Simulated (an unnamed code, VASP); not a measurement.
**Two plane-wave programs on Bi**

```xyz
2
Lattice="2.2675 1.3091 3.9380 -2.2675 1.3091 3.9380 0.0000 -2.6183 3.9380" Properties=species:S:1:pos:R:3 pbc="T T T"
Bi    0.0000    0.0000    9.0495
Bi    0.0000    0.0000    2.7645
```

Alike in both runs: functional PBEsol; k mesh 7 × 7 × 7; occupations fermi-dirac, width 0.05 eV; non-collinear spin, spin-orbit coupling.

|  | VASP | unnamed code |
| --- | --- | --- |
| version | VASP 6.6.1 | unnamed code |
| potentials or method | VASP PAW PBE potentials, release 64 (Bi_d) | unnamed-code PAW |
| plane-wave cutoff (eV) | 500 | 420 |
| valence electrons in the cell | 30 | 30 |
| task | single point | band structure |

|  | VASP | unnamed code | unnamed code less VASP |
| --- | --- | --- | --- |
| pressure (GPa) | 0.5 | 0.7 | +0.16 |
| traceless stress, the component that is largest in VASP (GPa) | -0.16 | -0.16 | 0.000 |
| rms of the force components (eV/Å) | 0.061 | 0.050 | -0.0106 |

VASP's potentials were made for PBE, not for PBEsol. Atom by atom the forces differ by 0.011 eV/Å (rms over components).

Time and hardware:

- unnamed code: 28 s of wall time on 2 threads of an Intel Xeon Platinum 8488C (Sapphire Rapids), started by `dft run input.yaml --threads 2 --pin off --max-ram 5632MiB --backend cpu --events-out ev --progress --plain --runs-dir out`.

Each time is that of a single run on a host shared with other jobs, which can slow it. A time includes anything else that the run computed. The unnamed code was a development build.
